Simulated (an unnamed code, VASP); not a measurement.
ScHg in VASP and in the unnamed code

```xyz
2
Lattice="3.5483 0.0000 0.0000 0.0000 3.5483 0.0000 0.0000 0.0000 3.5483" Properties=species:S:1:pos:R:3 pbc="T T T"
Sc    1.7741    1.7741    1.7741
Hg    0.0000    0.0000    0.0000
```

Change from the starting cell: volume scaled by 1.06, crystal datasets.

Alike in both runs: task electric field gradients; functional PBEsol; k mesh 12 × 12 × 12; occupations fermi-dirac, width 0.08 eV; no spin polarisation.

```csv
,VASP,unnamed code
version,VASP 6.6.1,unnamed code
potentials or method,"VASP PAW PBE potentials, release 64 (Sc_sv, Hg), cutoff 520 eV","all-electron PAW with datasets made for the crystal, scalar-relativistic"
```

The unnamed code gave:

```
pressure (GPa) : -5.1
```

Question: Estimate VASP's values.

Answer: Pressure (GPa): -5.0.

VASP's potentials were made for PBE, not for PBEsol. The unnamed code ran all-electron here, and VASP with PAW potentials.

Spin-orbit coupling is off throughout.

How long it took:

- unnamed code: 12 s of wall time on 1 thread of an Arm Neoverse V2, started by `dft run input.yaml --threads 1 --pin off --max-ram 3072MiB --backend cpu --events-out ev --progress --plain --runs-dir out`.

Each run was timed once on a shared host, so it is rough. A time includes anything else that the run computed. The unnamed code was a development build.
